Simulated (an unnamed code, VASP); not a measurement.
## One calculation of B2AsH2, two programs

```xyz
5
Lattice="2.6472 0.0000 0.0000 -1.3236 2.2925 0.0000 0.0000 0.0000 10.4942" Properties=species:S:1:pos:R:3 pbc="T T T"
B     1.3236    0.7642    4.7368
B     0.0000    1.5284    5.7573
H     1.3236    0.7642    3.5489
H     0.0000    1.5284    6.9453
As    0.0000    0.0000    0.0000
```

Change from the starting cell: species swapped into the CdCu2Se2 type (P-3m1, No. 164).

Alike in both runs: functional PBE; k mesh 18 × 18 × 4; occupations gaussian, width 0.1 eV; no spin polarisation.

The unnamed code relaxed the structure, and its values are those at the end. VASP's run is a single point on that final structure, the one shown.

|  | VASP | unnamed code |
| --- | --- | --- |
| version | VASP 6.6.1 | unnamed code |
| potentials or method | VASP PAW PBE potentials, release 64 (B, H, As) | scalar-relativistic, plane waves, PAW |
| plane-wave cutoff (eV) | 520 | 420 |
| valence electrons in the cell | 13 | 23 |

|  | VASP | unnamed code | unnamed code less VASP |
| --- | --- | --- | --- |
| gap on the k mesh at the Fermi level (eV) | none | none | - |
| pressure (GPa) | 0.0 | 0.0 | -0.02 |

A gap of «none» marks a metal or a gap that the smearing closes. VASP's potentials hold 13 valence electrons a cell and the unnamed code's 23, so a difference there can come from the potentials and not from the codes.

How long it took:

- unnamed code: 185 s of wall time on 1 thread of an Intel Xeon at 2.5 GHz (Skylake/Cascade Lake), started by `dft run input.yaml --threads 1 --pin off --max-ram 2560MiB --backend cpu --events-out ev --progress --plain --runs-dir out`.

Each run was timed once on a shared host, so it is rough. The unnamed code's time covers its whole relaxation, of 11 steps. The unnamed code was a development build. These times show the scale of the cost.
